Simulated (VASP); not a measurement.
CsCl:

```
CELL_PARAMETERS angstrom
0.00000 3.50210 3.50210
3.50210 0.00000 3.50210
3.50210 3.50210 0.00000
ATOMIC_POSITIONS crystal
Cs 0.00000 0.00000 0.00000
Cl 0.50000 0.50000 0.50000
```

Base run:

- Program: VASP 6.6.1
- Functional: r2SCAN
- Potentials or basis: VASP PAW PBE potentials, release 64 (Cs_sv, Cl)
- Cutoff: 550 eV
- k mesh: 4 × 4 × 4
- Occupations: gaussian, width 0.01 eV
- Spin: no spin polarisation

Its results: band gap on the k mesh 5.47 eV (least direct gap 5.49 eV); pressure 0.0 GPa.

Problem. The run is repeated on the same cell with these changes: functional from r2SCAN to HSE06; cutoff from 550 eV to 400 eV. What comes out?

Solution. Band gap on the k mesh 6.16 eV (least direct gap 6.19 eV); pressure 0.2 GPa.

Caveats: the PAW data sets were made with another functional, which shifts forces and pressure a little; spin-orbit coupling is left out, which moves the levels of the heavy elements.

A k mesh can miss the band edges.

Wall time of the runs with 2 atoms in the input: r2SCAN single point, 62 s; HSE06 single point, 8.1 min. They ran on one MPI rank of Intel Xeon Platinum 8259CL (Skylake/Cascade Lake). The times give a sense of scale, and aren't a controlled comparison. The hosts were shared with other jobs.
